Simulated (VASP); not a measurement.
# VW7O24 (a cell with a defect) in VASP: electric field gradients with PBE

Aim: the electric field gradients of VW7O24 (a cell with a defect) with PBE.

All numbers are computed with VASP 6.6.1; they aren't measurements. Logs are shortened: lines on timing, memory, paths and dates and some standing lists are left out, and cuts for length are marked.

## Step 1: The cell of the first run

The cell holds a defect, 32 atoms: a = 7.570 Å, b = 7.341 Å, c = 7.754 Å, α = 90.00°, β = 90.00°, γ = 90.00°.

## Step 2: Electric field gradients, PBE

Input file INCAR:

```
ALGO = Fast
EDIFF = 1E-8
ENCUT = 520
GGA = PE
ISIF = 2
ISMEAR = 0
LASPH = T
LCHARG = F
LEFG = T
LREAL = Auto
LWAVE = F
NBANDS = 150
NELECT = 256.0
NELM = 100
PREC = Accurate
SIGMA = 0.05
```

Input file KPOINTS:

```
k-points
0
Gamma
  3 3 3
```

Input file POSCAR:

```
VW7O24
1.0
    7.5700000000      0.0000000000      0.0000000000
    0.0000000000      7.3410000000      0.0000000000
    0.0000000000      0.0000000000      7.7540000000
W V O
7 1 24
Direct
    0.0300000000      0.2500000000      0.4680000000
    0.4700000000      0.7500000000      0.9680000000
    0.5300000000      0.2500000000      0.0320000000
    0.9700000000      0.7500000000      0.5320000000
    0.4710000000      0.7500000000      0.4690000000
    0.5290000000      0.2500000000      0.5310000000
    0.9710000000      0.7500000000      0.0310000000
    0.0290000000      0.2500000000      0.9690000000
    0.0040000000      0.2500000000      0.7380000000
    0.4960000000      0.7500000000      0.2380000000
    0.5040000000      0.2500000000      0.7620000000
    0.9960000000      0.7500000000      0.2620000000
    0.0000000000      0.0000000000      0.0000000000
    0.5000000000      0.0000000000      0.5000000000
    0.5000000000      0.5000000000      0.5000000000
    0.0000000000      0.5000000000      0.0000000000
    0.0000000000      0.0000000000      0.5000000000
    0.5000000000      0.0000000000      0.0000000000
    0.5000000000      0.5000000000      0.0000000000
    0.0000000000      0.5000000000      0.5000000000
    0.0150000000      0.2500000000      0.2240000000
    0.4850000000      0.7500000000      0.7240000000
    0.5150000000      0.2500000000      0.2760000000
    0.9850000000      0.7500000000      0.7760000000
    0.2690000000      0.2500000000      0.9730000000
    0.2310000000      0.7500000000      0.4730000000
    0.7690000000      0.2500000000      0.5270000000
    0.7310000000      0.7500000000      0.0270000000
    0.2780000000      0.2500000000      0.5290000000
    0.2220000000      0.7500000000      0.0290000000
    0.7780000000      0.2500000000      0.9710000000
    0.7220000000      0.7500000000      0.4710000000
```

Potentials or basis: VASP PAW PBE potentials, release 64 (W_sv, V_sv, O).

Started as:

```bash
$ cat potpaw_PBE.64/W_sv/POTCAR potpaw_PBE.64/V_sv/POTCAR potpaw_PBE.64/O/POTCAR > POTCAR
$ mpirun -np 1 vasp_std > vasp.out
```

OUTCAR:

```text
EDIFF = 1E-8
   ENCUT = 520
   GGA = PE
   ISIF = 2
   ISMEAR = 0
   LASPH = T
   LREAL = Auto
   NELECT = 256.0
   NELM = 100
   PREC = Accurate

 ion  position               nearest neighbor table
   1  0.030  0.250  0.468-  17 1.87  20 1.87  21 1.90  29 1.94  27 2.03   9 2.10
   2  0.470  0.750  0.968-  18 1.87  19 1.87  22 1.90  30 1.94  28 2.03  10 2.10
   3  0.530  0.250  0.032-  18 1.87  19 1.87  23 1.90  31 1.94  25 2.03  11 2.10
   4  0.970  0.750  0.532-  17 1.87  20 1.87  24 1.90  32 1.94  26 2.03  12 2.10
   5  0.471  0.750  0.469-  10 1.80  26 1.82  15 1.86  14 1.86  32 1.90  22 1.98
   6  0.529  0.250  0.531-  11 1.80  27 1.82  15 1.86  14 1.86  29 1.90  23 1.98
   7  0.971  0.750  0.031-  12 1.80  28 1.82  16 1.86  13 1.86  30 1.90  24 1.98
   8  0.029  0.250  0.969-   9 1.80  25 1.82  16 1.86  13 1.86  31 1.90  21 1.98
   9  0.004  0.250  0.738-   8 1.80   1 2.10
  10  0.496  0.750  0.238-   5 1.80   2 2.10
  11  0.504  0.250  0.762-   6 1.80   3 2.10
  12  0.996  0.750  0.262-   7 1.80   4 2.10
  13  0.000  0.000  0.000-   7 1.86   8 1.86
  14  0.500  0.000  0.500-   5 1.86   6 1.86
[... 16 lines left out ...]
  31  0.778  0.250  0.971-   8 1.90   3 1.94
  32  0.722  0.750  0.471-   5 1.90   4 1.94

  LATTYP: Found a simple orthorhombic cell.
 ALAT       =     7.3410000000
 B/A-ratio  =     1.0311946601
 C/A-ratio  =     1.0562593652

  Lattice vectors:

 A1 = (   0.0000000000,  -7.3410000000,   0.0000000000)
 A2 = (   7.5700000000,   0.0000000000,   0.0000000000)
 A3 = (   0.0000000000,   0.0000000000,   7.7540000000)

Analysis of symmetry for initial positions (statically):
=====================================================================
 Subroutine PRICEL returns:
 Original cell was already a primitive cell.

 Routine SETGRP: Setting up the symmetry group for a
 simple orthorhombic supercell.

 Subroutine GETGRP returns: Found  2 space group operations
 (whereof  1 operations were pure point group operations)
 out of a pool of  8 trial point group operations.

The static configuration has the point symmetry C_1 .
 The point group associated with its full space group is C_1h.

Analysis of symmetry for dynamics (positions and initial velocities):
=====================================================================
[... 1644 lines left out ...]

  FORCE on cell =-STRESS in cart. coord.  units (eV):
  Direction    XX          YY          ZZ          XY          YZ          ZX
  --------------------------------------------------------------------------------------
  -------------------------------------------------------------------------------------
  Total       17.5368401     49.2758601      2.2000094      0.0000000      0.0000000      0.0429906
  in kB       65.2056192    183.2178977      8.1800926      0.0000000      0.0000000      0.1598481
  external PRESSURE =      85.5345365 kB  Pullay stress =       0.0000000 kB

 VOLUME and BASIS-vectors are now :
 -----------------------------------------------------------------------------
  energy-cutoff  :      520.00
  volume of cell :      430.90
      direct lattice vectors                 reciprocal lattice vectors
     7.570000000  0.000000000  0.000000000     0.132100396  0.000000000  0.000000000
     0.000000000  7.341000000  0.000000000     0.000000000  0.136221223  0.000000000
     0.000000000  0.000000000  7.754000000     0.000000000  0.000000000  0.128965695

 POSITION                                       TOTAL-FORCE (eV/Angst)
 -----------------------------------------------------------------------------------
      0.22710      1.83525      3.62887         1.131160      0.000000     -0.286776
      3.55790      5.50575      7.50587        -1.066170      0.000000      0.383684
      4.01210      1.83525      0.24813         1.376437      0.000000     -0.500202
      7.34290      5.50575      4.12513        -1.073233      0.000000     -0.374552
      3.56547      5.50575      3.63663        -0.633542      0.000000     -2.092464
      4.00453      1.83525      4.11737         0.555660      0.000000      2.043334
[... 24 lines left out ...]
      5.88946      1.83525      7.52913        -4.729420      0.000000      2.049090
      5.46554      5.50575      3.65213         5.374008      0.000000      1.941880
 -----------------------------------------------------------------------------------
    total drift:                               -0.002553     -0.000000      0.005309

  FREE ENERGIE OF THE ION-ELECTRON SYSTEM (eV)
  ---------------------------------------------------
  free  energy   TOTEN  =      -278.8856592382 eV

  energy  without entropy=     -278.8812452456  energy(sigma->0) =     -278.88345224

 Electric field gradients (V/A^2)
---------------------------------------------------------------------
 ion       V_xx      V_yy      V_zz      V_xy      V_xz      V_yz
---------------------------------------------------------------------
   1     177.998  -271.016    93.018    -0.000   -50.989     0.000
   2     158.616  -295.695   137.079     0.000    55.664    -0.000
   3     137.524  -269.432   131.907    -0.000    52.863     0.000
   4     190.442  -294.339   103.897    -0.000   -53.341    -0.000
   5     -59.338   -32.126    91.465    -0.000    41.100    -0.000
   6     -69.820   -13.243    83.063     0.000    41.676    -0.000
[... 24 lines left out ...]
  31      48.223   -12.184   -36.039     0.000     6.676    -0.000
  32      49.412   -18.927   -30.485     0.000    -0.384    -0.000
---------------------------------------------------------------------

 Electric field gradients after diagonalization (V/A^2)
 (convention: |V_zz| > |V_xx| > |V_yy|)
----------------------------------------------------------------------
 ion       V_xx      V_yy      V_zz     asymmetry (V_yy - V_xx)/ V_zz
----------------------------------------------------------------------
   1     201.880    69.136  -271.016       0.490
   2     204.544    91.151  -295.695       0.383
   3     187.653    81.778  -269.432       0.393
   4     215.855    78.484  -294.339       0.467
   5     -69.813   -32.126   101.939       0.370
   6     -80.442   -13.243    93.685       0.717
[... 24 lines left out ...]
  31     -36.565   -12.184    48.749       0.500
  32     -30.487   -18.927    49.414       0.234
----------------------------------------------------------------------

           NMR quadrupolar parameters

 Cq : quadrupolar parameter    Cq=e*Q*V_zz/h
 eta: asymmetry parameters     (V_yy - V_xx)/ V_zz
 Q  : nuclear electric quadrupole moment in mb (millibarn)
----------------------------------------------------------------------
 ion       Cq(MHz)       eta       Q (mb)
----------------------------------------------------------------------
   1      -0.655       0.490       1.000
   2      -0.715       0.383       1.000
   3      -0.651       0.393       1.000
   4      -0.712       0.467       1.000
   5       0.246       0.370       1.000
   6       0.227       0.717       1.000
[... 24 lines left out ...]
  31       0.118       0.500       1.000
  32       0.119       0.234       1.000
----------------------------------------------------------------------
```

stdout:

```text
POSCAR found type information on POSCAR W V O
 POSCAR found :  3 types and      32 ions
 scaLAPACK will be used
 LDA part: xc-table for (Slater+PW92), standard interpolation
 POSCAR, INCAR and KPOINTS ok, starting setup
 FFT: planning ... GRIDC
 FFT: planning ... GRID_SOFT
 FFT: planning ... GRID
 WAVECAR not read
 entering main loop
 the old and the new charge density differ
 old charge density:   255.00000 new  256.00000
    0.135E+02
WARNING in EDDRMM: call to ZHEGV failed, returncode =   8  4    100
ion   1

ion   2

ion   3

ion   4

ion   5

ion   6

ion   7

ion   8

ion   9

ion  10

ion  11

ion  12

ion  13
     0.0000293     2.8801278    -3.6457058     5.2019111    -1.3682284     7.2268013
     0.0000403     2.8801278    -3.6457058     5.2019110    -1.3682283     7.2268012
     0.0000555     2.8801277    -3.6457057     5.2019109    -1.3682283     7.2268011
     0.0000765     2.8801277    -3.6457057     5.2019108    -1.3682283     7.2268009

     0.0000293     5.8481630    -8.1144632    19.2912305    -3.4640607    28.4629269
     0.0000403     5.8481623    -8.1144621    19.2912269    -3.4640601    28.4629215
     0.0000555     5.8481610    -8.1144601    19.2912208    -3.4640592    28.4629123
     0.0000765     5.8481589    -8.1144569    19.2912106    -3.4640577    28.4628968
[... 80 lines left out ...]
ion  22

ion  23

ion  24

ion  25

ion  26

ion  27

ion  28

ion  29

ion  30

ion  31

ion  32
```

Run time: 12 min. Hardware: 1 thread of Intel Xeon 6975P-C (Granite Rapids), shared host; peak memory 0.7 GiB.

What came out:

* Free energy: -278.8857 eV
* Largest force: 6.371 eV/Å
* Largest electric field gradient by atom: W -271.0, -295.7, -269.4, -294.3, +101.9, +93.7, +107.4; V +14.5; O +50.3, +41.1, -39.3, +47.3, +52.5, +48.3, +44.5, +44.6, +21.1, +30.2, +30.6, -29.5, +50.8, +41.4, +38.7, +46.9, +47.5, +49.6, +48.7, +49.4 (each value once) V/Å²

Forces in eV/Å, atoms in the order of the input:
```
W    1.131  0.000 -0.287
W   -1.066  0.000  0.384
W    1.376  0.000 -0.500
W   -1.073  0.000 -0.375
W   -0.634  0.000 -2.092
W    0.556  0.000  2.043
W   -0.483  0.000  1.744
V    1.209  0.000 -3.170
O    1.246  0.000  1.437
O   -1.172  0.000 -0.506
O    1.175  0.000  0.384
O   -1.124  0.000  1.292
O    0.013  0.990 -0.077
O   -0.012 -0.146 -0.011
O   -0.012  0.146 -0.011
O    0.013 -0.990 -0.077
O   -0.061 -0.387  0.085
O   -0.078 -0.488 -0.082
O   -0.078  0.488 -0.082
O   -0.061  0.387  0.085
O    0.533  0.000  4.462
O   -0.478  0.000  4.441
O    0.498  0.000 -4.184
O   -0.465  0.000 -5.068
O   -0.642  0.000  1.312
O   -1.068  0.000  1.299
O    0.954  0.000 -1.249
O   -1.777  0.000 -1.322
O   -5.123  0.000 -1.902
O    6.060  0.000 -1.964
O   -4.729  0.000  2.049
O    5.374  0.000  1.942
```

Electric field gradients, principal values (V/Å²):
```
atom    least   middle  greatest (by size)
 1 W   69.136  201.880            -271.016
 2 W   91.151  204.544            -295.695
 3 W   81.778  187.653            -269.432
 4 W   78.484  215.855            -294.339
 5 W  -32.126  -69.813             101.939
 6 W  -13.243  -80.442              93.685
 7 W  -48.713  -58.649             107.362
 8 V   -5.458   -9.024              14.481
 9 O  -14.107  -36.166              50.273
10 O   -2.524  -38.606              41.130
11 O    1.302   37.991             -39.294
12 O  -17.619  -29.638              47.258
13 O  -21.442  -31.019              52.461
14 O  -21.139  -27.196              48.335
15 O  -21.139  -27.196              48.335
16 O  -21.442  -31.019              52.461
17 O  -11.615  -32.897              44.512
18 O  -14.949  -29.647              44.596
19 O  -14.949  -29.647              44.596
20 O  -11.615  -32.897              44.512
21 O   -0.711  -20.417              21.128
22 O   -3.532  -26.695              30.227
23 O  -11.356  -19.249              30.605
24 O    2.726   26.809             -29.535
25 O  -24.310  -26.533              50.843
26 O  -20.409  -20.975              41.384
27 O  -16.264  -22.425              38.689
28 O  -13.412  -33.463              46.874
29 O  -12.388  -35.115              47.503
30 O  -23.012  -26.556              49.568
31 O  -12.184  -36.565              48.749
32 O  -18.927  -30.487              49.414
```

Caveat: the cell carries a net charge on a neutralising background, which shifts energy and pressure; the cell is charged against a uniform background, so pressure and absolute levels hang on convention; without QUAD_EFG the Cq values of the log hold for a quadrupole moment of 1 mb, not for the nuclei.
